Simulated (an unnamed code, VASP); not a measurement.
AlP: VASP beside the unnamed code

```
Al P
1.0
     0.00000    2.73500    2.73500
     2.73500    0.00000    2.73500
     2.73500    2.73500    0.00000
Al P
1 1
Direct
  0.00000 0.00000 0.00000
  0.25000 0.25000 0.25000
```

Alike in both runs: task single point; functional LDA; k mesh 6 × 6 × 6; occupations gaussian, width 0.1 eV; no spin polarisation.

```csv
,VASP,unnamed code
version,VASP 6.6.1,unnamed code
potentials or method,"VASP PAW LDA potentials, release 64 (Al, P), cutoff 500 eV","scalar-relativistic, plane waves, PAW"
valence electrons in the cell,8,8
```

The unnamed code gave:

| Property | Result |
| --- | --- |
| gap on the k mesh at the Fermi level (eV) | 1.45 |
| least direct gap on the mesh (eV) | 3.05 |
| pressure (GPa) | -1.7 |

Task: Estimate VASP's values.

Result: gap on the k mesh at the Fermi level (eV): 1.45; least direct gap on the mesh (eV): 3.07; pressure (GPa): -1.6.

LDA's correlation is that of Perdew and Zunger in VASP and of Perdew and Wang (1992) in the unnamed code.

How long it took:

- unnamed code: 0.22 s of wall time on 4 threads of an Intel Xeon 6975P-C (Granite Rapids), started by `dft run input.yaml --threads 4 --pin off --max-ram 10240MiB --backend cpu --events-out ev --progress --plain --runs-dir out`.

Each time is that of a single run on a shared host, so it is rough. A run may also have computed things that aren't shown. The unnamed code was a development build. These times show the scale of the cost.
